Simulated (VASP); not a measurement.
Input of a VASP 6.6.1 run:

The input INCAR:

```
SYSTEM = Au
ALGO = Normal ; EDIFF = 1E-6
ENCUT = 500 ; GGA = PS
GGA_COMPAT = .False. ; ISIF = 2
ISMEAR = 0 ; LASPH = .True.
LCHARG = .False. ; LREAL = .False.
LWAVE = .False. ; NBANDS = 12
NELM = 120 ; PREC = Accurate
SIGMA = 0.1
```

KPOINTS

```
k-points
0
Gamma
  18 18 18
  0 0 0
```

Contents of POSCAR:

```
Au
1.0
    0.0000000000      2.0418799206      2.0418799206
    2.0418799206      0.0000000000      2.0418799206
    2.0418799206      2.0418799206      0.0000000000
Au
1
Direct
    0.0000000000      0.0000000000      0.0000000000
```

Potentials or basis: VASP PAW PBE potentials, release 64 (Au).

Run with:

```bash
$ cat potpaw_PBE.64/Au/POTCAR > POTCAR
$ mpirun -np 1 vasp_std > vasp.out
```

(1) What does it give for the pressure?

(2) Estimate the band gap on the k mesh.

Results:

(1) -0.3 GPa.

(2) zero (an odd number of electrons rules out a gap without spin polarisation).

Caveat: the PAW data sets were made with another functional, which shifts forces and pressure a little; spin-orbit coupling is left out, which moves the levels of the heavy elements.

Time and hardware: the PBEsol single point behind this took 30 s of wall time on one MPI rank of Intel Xeon (Emerald Rapids). The host was shared with other jobs.
